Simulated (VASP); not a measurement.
Wanted: the native input for a VASP 6.6.1 run.

- Task: relaxation of cell and atoms
- Functional: PBE
- Potentials or basis: VASP PAW PBE potentials, release 64 (Cr_pv)
- Cutoff: 600 eV
- k mesh: 27 × 27 × 24
- Occupations: gaussian, width 0.1 eV
- Spin: no spin polarisation
- Dipole correction: no
- Further INCAR settings: ALGO = Fast; EDIFF = 1e-07; IBRION = 2; EDIFFG = -0.01; NSW = 100; ISIF = 3

The structure of Cr lies in POSCAR:

```
Cr
1.0
    2.4973049706      0.0000000000      0.0000000000
   -1.2486524853      2.1627295455      0.0000000000
    0.0000000000      0.0000000000      2.2877652940
Cr
1
Direct
    0.0000000000      0.0000000000      0.0000000000
```

This isn't the form of Cr at room conditions, which is bcc.

The input as run:

INCAR

```
SYSTEM = Cr
PREC = Accurate
ENCUT = 600
EDIFF = 1E-7
ISMEAR = 0
SIGMA = 0.1
LREAL = .FALSE.
LASPH = .TRUE.
NELM = 100
ALGO = Fast
ISIF = 3
LWAVE = .FALSE.
LCHARG = .FALSE.
GGA = PE
IBRION = 2
NSW = 100
EDIFFG = -0.01
```

KPOINTS

```
Automatic mesh
0
G
  27 27 24
  0 0 0
```

Potentials or basis: VASP PAW PBE potentials, release 64 (Cr_pv).

Run with:

```console
$ cat potpaw_PBE.64/Cr_pv/POTCAR > POTCAR
$ mpirun -np 1 vasp_std > vasp.out
```

It gave:

The relaxed volume is 12.27 Å³/atom. The relaxed cell is a = 2.515 Å, b = 2.515 Å, c = 2.240 Å, α = 90.00°, β = 90.00°, γ = 120.00° and the space group after relaxing (to 0.1 Å) is P6/mmm (No. 191). The energy gained by relaxing is 5.8 meV/atom and the ionic steps are 5. The pressure after relaxing is 0.0 GPa. The band gap on the k mesh is zero (bands 6 and 7 overlap by 1.08 eV).

Caveat: the run has no spin polarisation.

It took 3 min on 1 thread of Intel(R) Xeon(R) 6975P-C (Granite Rapids) (shared host), peak memory 0.28 GiB.
